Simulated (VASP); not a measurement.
Runs of VASP 6.6.1 on PbSe2. It takes space group R-3m (No. 166, trigonal). Conventional cell: a = 4.030 Å, b = 4.030 Å, c = 17.141 Å, α = 90.00°, β = 90.00°, γ = 120.00°. Within 3.8 Å of Pb (site symmetry -3m) lie 6 Se at 2.86 Å. Within 3.8 Å of Se (site symmetry 3m) lie 3 Pb at 2.86 Å and 3 Se at 3.33 Å. 

| level | smearing | gap on the mesh (eV) | pressure (GPa) | largest force (eV/Å) |
| --- | --- | --- | --- | --- |
| PBE | fermi-dirac 0.02 eV | none | 2.6 | 0.32 |
| PBE | methfessel-paxton 0.5 eV | none | (a) | 0.42 |
| PBE+D4 | fermi-dirac 0.02 eV | none | 0.2 | 0.32 |
| PBE | methfessel-paxton 0.05 eV | none | 2.6 | 0.31 |
| PBE | methfessel-paxton 0.001 eV | none | 2.6 | 0.30 |

Alike in all rows: task single point; potentials or basis VASP PAW PBE potentials, release 64 (Pb_d, Se); no spin polarisation; cell as given; k mesh 6 × 6 × 6; cutoff (eV) 500.

Task: Estimate the missing entries.

Result: (a) 2.7.

Caveats: semilocal functionals underestimate gaps, and a narrow one can read as zero; spin-orbit coupling is left out, which moves the levels of the heavy elements.

A k mesh can miss the band edges, and the runs leave out spin-orbit coupling on Pb, Se.

A gap of «none» marks levels without a gap at the run's occupations.

Wall-clock times with 3 atoms in the input: PBE single point (4 runs), 74 to 93 s each; PBE+D4 single point, 82 s. They ran on one MPI rank of Intel Xeon (Emerald Rapids) or Intel Xeon 8481C. Launch command: `mpirun -np 1 vasp_std > vasp.out`. Each time covers all that its run computed. The hosts were shared with other jobs, which can slow a run.
